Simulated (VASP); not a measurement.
Here is a VASP 6.6.1 calculation.

Contents of INCAR:

```
SYSTEM = Y3NiGe2F3
  PREC = Accurate
  ENCUT = 520
  EDIFF = 1E-7
  ISMEAR = 0
  SIGMA = 0.0531
  LREAL = .False.
  LASPH = .True.
  NELM = 80
  ALGO = Normal
  ISIF = 2
  LWAVE = .False.
  LCHARG = .False.
  GGA = PE
  NBANDS = 56
```

File KPOINTS:

```
regular mesh
0
Gamma
  3 3 5
  0 0 0
```

POSCAR

```
Y3NiGe2F3
1.0
    3.4204110000      5.9243240000      0.0000000000
   -3.4204110000      5.9243240000      0.0000000000
    0.0000000000      0.0000000000      4.0923240000
F Y Ge Ni
3 3 2 1
Direct
    0.2268000000      0.7732000000      0.5000000000
    0.7732000000      0.0000000000      0.5000000000
    0.0000000000      0.2268000000      0.5000000000
    0.5963000000      0.4037000000      0.0000000000
    0.4037000000      0.0000000000      0.0000000000
    0.0000000000      0.5963000000      0.0000000000
    0.3333300000      0.3333400000      0.5000000000
    0.6666700000      0.6666600000      0.5000000000
    0.0000000000      0.0000000000      0.0000000000
```

Potentials or basis: VASP PAW PBE potentials, release 64 (F, Y_sv, Ge_d, Ni).

The run is started by

```console
$ cat potpaw_PBE.64/F/POTCAR potpaw_PBE.64/Y_sv/POTCAR potpaw_PBE.64/Ge_d/POTCAR potpaw_PBE.64/Ni/POTCAR > POTCAR
$ mpirun -np 1 vasp_std > vasp.out
```

Question: Predict the largest force.

Answer: 0.896 eV/Å.

Question: Estimate the band gap on the k mesh.

Answer: Zero (bands 46 and 47 overlap by 0.37 eV).

Question: Estimate the pressure.

Answer: 1.2 GPa.

Stress tensor (GPa, compression positive):
```
 4.64  0.00  0.00
 0.00  4.64  0.00
 0.00  0.00 -5.69
```

Caveat: the stress differs along the axes, from -6 to 5 GPa; the run has no spin polarisation. With open d or f shells a metallic result of PBE can be an artefact of self-interaction; +U or a hybrid may open a gap.

Timing: the PBE single point behind this (9 atoms in its input) took 4.3 min of wall time on one MPI rank of Intel Xeon Platinum 8488C (Sapphire Rapids). The host was shared with other jobs, which can slow a run.
